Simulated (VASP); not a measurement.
A run of VASP 6.6.1:

The input INCAR:

```
SYSTEM = BH2N
ALGO = Normal
DIPOL = 0.5 0.5 0.501
EDIFF = 1E-6
ENCUT = 520
GGA = PE
GGA_COMPAT = .False.
IDIPOL = 3
ISIF = 2
ISMEAR = 0
IVDW = 12
LASPH = .True.
LCHARG = .False.
LDIPOL = .True.
LREAL = .False.
LWAVE = .False.
NBANDS = 13
NELM = 120
NELMDL = -8
PREC = Accurate
SIGMA = 0.02
```

File KPOINTS:

```
k-points
0
Gamma
  12 12 1
  0 0 0
```

Contents of POSCAR:

```
BH2N
1.0
    2.5834822261      0.0000000000      0.0000000000
   -1.2917411130      2.2373612380      0.0000000000
    0.0000000000      0.0000000000     32.0000000000
B N H
1 1 2
Direct
    0.3333333333      0.6666666667      0.5078036268
    0.6666666667      0.3333333333      0.4916725370
    0.3333333333      0.6666666667      0.5452298872
    0.6666666667      0.3333333333      0.4593564490
```

Potentials or basis: VASP PAW PBE potentials, release 64 (B, N, H).

Launch:

```bash
$ cat potpaw_PBE.64/B/POTCAR potpaw_PBE.64/N/POTCAR potpaw_PBE.64/H/POTCAR > POTCAR
$ mpirun -np 1 vasp_std > vasp.out
```

Hardware: 1 thread of Intel Xeon 8481C (shared host).

How long does it take, and how much memory?

Wall time 2.9 min on 1 thread of Intel Xeon 8481C (shared host), peak memory 0.32 GiB. Counts: scf iterations 25, k points 19.
